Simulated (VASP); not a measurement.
# CdTeHCl in VASP: further runs, part 2 of 2

VASP 6.6.1. The steps go on from the part before.

### Step 3. Single point, PBE+D3(BJ)

Input file INCAR:

```
  PREC = Accurate
  ENCUT = 400
  EDIFF = 1E-6
  ISMEAR = 0
  SIGMA = 0.05
  LREAL = F
  LASPH = T
  NELM = 120
  ALGO = Normal
  ISIF = 2
  LWAVE = F
  LCHARG = F
  LDIPOL = T
  IDIPOL = 3
  DIPOL = 0.5 0.5 0.307
  GGA = PE
  IVDW = 12
  NBANDS = 21
  GGA_COMPAT = F
  NELMDL = -8
```

Input file KPOINTS:

```
Automatic mesh
0
Gamma
  6 6 1
```

Input file POSCAR:

```
CdTeHCl
1.0
    4.6795476115      0.0000000000      0.0000000000
   -2.3397738057      4.0526071098      0.0000000000
    0.0000000000      0.0000000000     18.5299487558
Cd Te Cl H
1 1 1 1
Direct
    0.3333333333      0.6666666667      0.2444663402
    0.6666666667      0.3333333333      0.2158667600
    0.2692094177      0.6346048397      0.3847797341
   -0.2692094177      0.3653951603      0.3847797341
```

Potentials or basis: VASP PAW PBE potentials, release 64 (Cd, Te, Cl, H).

Launch:

```
$ cat potpaw_PBE.64/Cd/POTCAR potpaw_PBE.64/Te/POTCAR potpaw_PBE.64/Cl/POTCAR potpaw_PBE.64/H/POTCAR > POTCAR
$ mpirun -np 1 vasp_std > vasp.out
```

OUTCAR:

```text
PREC = Accurate
   ENCUT = 400
   EDIFF = 1E-6
   ISMEAR = 0
   LREAL = F
   LASPH = T
   NELM = 120
   ISIF = 2
   GGA = PE
   IVDW = 12
   NELMDL = -8
 IVDW          = 12

 ion  position               nearest neighbor table
   1  0.333  0.667  0.244-   3 2.61   2 2.75   2 2.75   2 2.75
   2  0.667  0.333  0.216-   1 2.75   1 2.75   1 2.75
   3  0.269  0.635  0.385-   1 2.61
   4  0.731  0.365  0.385-

  LATTYP: Found a hexagonal cell.
 ALAT       =     4.6795476115
 C/A-ratio  =     3.9597735282

  Lattice vectors:

 A1 = (   4.6795476115,   0.0000000000,   0.0000000000)
 A2 = (  -2.3397738057,   4.0526071098,   0.0000000000)
 A3 = (   0.0000000000,   0.0000000000,  18.5299487558)

Analysis of symmetry for initial positions (statically):
=====================================================================
 Subroutine PRICEL returns:
 Original cell was already a primitive cell.

 Routine SETGRP: Setting up the symmetry group for a
 hexagonal supercell.

 Subroutine GETGRP returns: Found  2 space group operations
 (whereof  2 operations were pure point group operations)
 out of a pool of 24 trial point group operations.

The static configuration has the point symmetry C_1h.

Analysis of symmetry for dynamics (positions and initial velocities):
=====================================================================
 Subroutine PRICEL returns:
 Original cell was already a primitive cell.

 Routine SETGRP: Setting up the symmetry group for a
 hexagonal supercell.

 Subroutine GETGRP returns: Found  2 space group operations
 (whereof  2 operations were pure point group operations)
 out of a pool of 24 trial point group operations.

The dynamic configuration has the point symmetry C_1h.

 Subroutine INISYM returns: Found  2 space group operations
 (whereof  2 operations are pure point group operations),
 and found     1 'primitive' translations

----------------------------------------------------------------------------------------

                                     Primitive cell

  volume of cell :     351.4088

  direct lattice vectors                    reciprocal lattice vectors
     4.679547612  0.000000000  0.000000000     0.213695870  0.123377368  0.000000000
    -2.339773806  4.052607110  0.000000000     0.000000000  0.246754737  0.000000000
     0.000000000  0.000000000 18.529948756     0.000000000  0.000000000  0.053966690

  length of vectors
     4.679547612  4.679547611 18.529948756     0.246754737  0.246754737  0.053966690

  position of ions in fractional coordinates (direct lattice)
     0.333333333  0.666666667  0.244466340
     0.666666667  0.333333333  0.215866760
     0.269209418  0.634604840  0.384779734
     0.730790582  0.365395160  0.384779734

  ion indices of the primitive-cell ions
   primitive index   ion index
                 1           1
                 2           2
                 3           3
                 4           4

----------------------------------------------------------------------------------------

 KPOINTS: Automatic mesh

[... 31 lines left out ...]
  0.166667  0.166667  0.000000      4.000000
 -0.166667  0.333333  0.000000      2.000000
  0.333333  0.166667  0.000000      4.000000
 -0.166667  0.500000  0.000000      4.000000
  0.500000  0.333333  0.000000      4.000000
  0.333333  0.333333  0.000000      2.000000
   k-points           NKPTS =     13   k-points in BZ     NKDIM =     13   number of bands    NBANDS=     21
   number of dos      NEDOS =    301   number of ions     NIONS =      4
   total plane-waves  NPLWV = 129024
   dimension x,y,z NGX =    32 NGY =   32 NGZ =  126
   dimension x,y,z NGXF=    64 NGYF=   64 NGZF=  252
   ions per type =               1   1   1   1
   NGX,Y,Z   is equivalent  to a cutoff of  11.37, 11.37, 11.30 a.u.
   NGXF,Y,Z  is equivalent  to a cutoff of  22.74, 22.74, 22.61 a.u.
 SYSTEM =  unknown system
   PREC   = accura    normal or accurate (medium, high low for compatibility)
   ISTART =      0    job   : 0-new  1-cont  2-samecut
   ICHARG =      2    charge: 1-file 2-atom 10-const
   ISPIN  =      1    spin polarized calculation?
   LNONCOLLINEAR =      F non collinear calculations
   LSORBIT =      F    spin-orbit coupling
   LASPH  =      T    aspherical Exc in radial PAW
   ENCUT  =  400.0 eV  29.40 Ry    5.42 a.u.   7.63  7.63 30.22*2*pi/ulx,y,z
   NELM   =    120;   NELMIN=  2; NELMDL= -8     # of ELM steps
   EDIFF  = 0.1E-05   stopping-criterion for ELM
   LREAL  =      F    real-space projection
   EDIFFG = 0.1E-04   stopping-criterion for IOM
   NSW    =      0    number of steps for IOM
   IBRION =     -1    ionic relax: 0-MD 1-quasi-New 2-CG
   NFREE  =      0    steps in history (QN), initial steepest desc. (CG)
   ISIF   =      2    stress and relaxation
   ISYM   =      2    0-nonsym 1-usesym 2-fastsym
   POTIM  = 0.5000    time-step for ionic-motion
   TEBEG  =    0.0;   TEEND  =   0.0 temperature during run
   PSTRESS=    0.0 pullay stress
   NELECT =      26.0000    total number of electrons
   NUPDOWN=      -1.0000    fix difference up-down
   EMIN   =  10.00;   EMAX   =-10.00  energy-range for DOS
   EFERMI =   0.00;   METHOD = LEGACY
   ISMEAR =     0;   SIGMA  =   0.05  broadening in eV -4-tet -1-fermi 0-gaus
   EFERMI_NEDOS =   21; number of points for ismear=-14 and -15
   IALGO  =     38    algorithm
   IMIX   =      4    mixing-type and parameters
     AMIX     =   0.40;   BMIX     =  1.00
     AMIX_MAG =   1.60;   BMIX_MAG =  1.00
  volume/ion in A,a.u.               =      87.85       592.86
  Fermi-wavevector in a.u.,A,eV,Ry     =   0.687272  1.298755  6.426607  0.472342
  Thomas-Fermi vector in A             =   1.767739
   LORBIT       =      0    0 simple, 1 ext, 2 COOP (PROOUT), +10 PAW based schemes
   GGA     = PE    functional components
   LHFCALC =     F    Hartree Fock is set to
   AEXX    =    0.0000 exact exchange contribution
   IVDW    =    12    specifies the selected vdW correction
   LEPSILON=     F    determine dielectric tensor
   LRPA    =     F    only Hartree local field effects (RPA)
 non-spin polarized calculation
 Gauss-broadening in eV      SIGMA  =   0.05
  energy-cutoff  :      400.00
  volume of cell :      351.41
 maximum number of plane-waves:      6399
 NGX is ok and might be reduce to    32
   NGX = 15   NGY = 15   NGZ = 61

 dipolmoment           0.000000      0.000000     -0.000003 electrons x Angstroem

 number of electron      26.0000009 magnetization

 dipolmoment           0.000000      0.000000      0.086905 electrons x Angstroem

 Free energy of the ion-electron system (eV)
  ---------------------------------------------------
  ext. energy  EPLUGINS =         0.00000000
  ---------------------------------------------------
  free energy    TOTEN  =        -8.08006091 eV

  energy without entropy =       -8.08002347  energy(sigma->0) =       -8.08004219

 E-fermi :  -3.7607     XC(G=0):  -3.0821

 val. band max:       -3.8588528936   @ k =   0.0000   0.0000   0.0000
 cond. band min:      -3.6638678312   @ k =   0.0000   0.0000   0.0000
 fundamental gap:      0.1949850624
 Fermi energy:        -3.7606957232

 k-point     1 :       0.0000    0.0000    0.0000
  band No.  band energies     occupation
      1     -18.0802      2.00000
      2     -14.2983      2.00000
      3     -11.7931      2.00000
      4     -11.7902      2.00000
      5     -11.4795      2.00000
      6     -11.4761      2.00000
[... 301 lines left out ...]
     20       3.8957      0.00000
     21       4.2201      0.00000

------------------------ aborting loop because EDIFF is reached ----------------------------------------

 vacuum level on the upper side and lower side of the slab       (xc-potential included)         0.395        -0.409

 Edisp (eV)   -0.54348

 E8    (eV) :    -0.2315

  FORCE on cell =-STRESS in cart. coord.  units (eV):
  Direction    XX          YY          ZZ          XY          YZ          ZX
  --------------------------------------------------------------------------------------
  -------------------------------------------------------------------------------------
  Total      -2.35499    -0.67371    -1.64264    -1.45604     0.08638     0.14962
  in kB     -10.73712    -3.07164    -7.48930    -6.63850     0.39384     0.68215
  external pressure =       -7.10 kB  Pullay stress =        0.00 kB

 VOLUME and BASIS-vectors are now :
 -----------------------------------------------------------------------------
  energy-cutoff  :      400.00
  volume of cell :      351.41
      direct lattice vectors                 reciprocal lattice vectors
     4.679547612  0.000000000  0.000000000     0.213695870  0.123377368  0.000000000
    -2.339773806  4.052607110  0.000000000     0.000000000  0.246754737  0.000000000
     0.000000000  0.000000000 18.529948756     0.000000000  0.000000000  0.053966690

 POSITION                                       TOTAL-FORCE (eV/Angst)
 -----------------------------------------------------------------------------------
     -0.00000      2.70174      4.52995        -0.002025     -0.001169      0.288958
      2.33977      1.35087      4.00000        -0.046031     -0.026576      0.225879
     -0.22505      2.57180      7.12995        -1.344143     -0.776041      0.314358
      2.56483      1.48080      7.12995         1.392198      0.803786     -0.829196
 -----------------------------------------------------------------------------------
    total drift:                                0.000277     -0.000584     -0.000606

  FREE ENERGIE OF THE ION-ELECTRON SYSTEM (eV)
  ---------------------------------------------------
  free  energy   TOTEN  =        -8.6235437673 eV

  energy  without entropy=       -8.6235063267  energy(sigma->0) =       -8.62352505

 vacuum level on the upper side and lower side of the slab         2.484         1.654
```

Run time: 1.8 min. Hardware: 1 thread of Intel Xeon (Emerald Rapids), shared host; peak memory 0.41 GiB.

What came out:

```
Free energy                : -8.6235 eV
Largest force              : 1.809 eV/Å
Band gap on the k mesh     : 0.20 eV
Dispersion energy per atom : -0.136 eV
```

Forces on the atoms (eV/Å):
```
Cd  -0.002 -0.001  0.289
Te  -0.046 -0.027  0.226
Cl  -1.344 -0.776  0.314
H    1.392  0.804 -0.829
```

Levels at points of the mesh, in eV from the valence-band top:
| k point | band 11 | band 12 | band 13 | band 14 | band 15 | band 16 |
| --- | --- | --- | --- | --- | --- | --- |
| (0.00, 0.00, 0.00) | -1.00 | -0.02 | 0.00 | 0.20 | 1.66 | 5.12 |
| (0.50, 0.00, 0.00) | -1.97 | -0.99 | -0.35 | 1.15 | 3.04 | 4.79 |
| (0.00, 0.50, 0.00) | -2.04 | -1.03 | -0.36 | 0.71 | 3.10 | 4.66 |

Caveat: semilocal functionals underestimate gaps, and a narrow one can read as zero; spin-orbit coupling is left out, which moves the levels of the heavy elements.
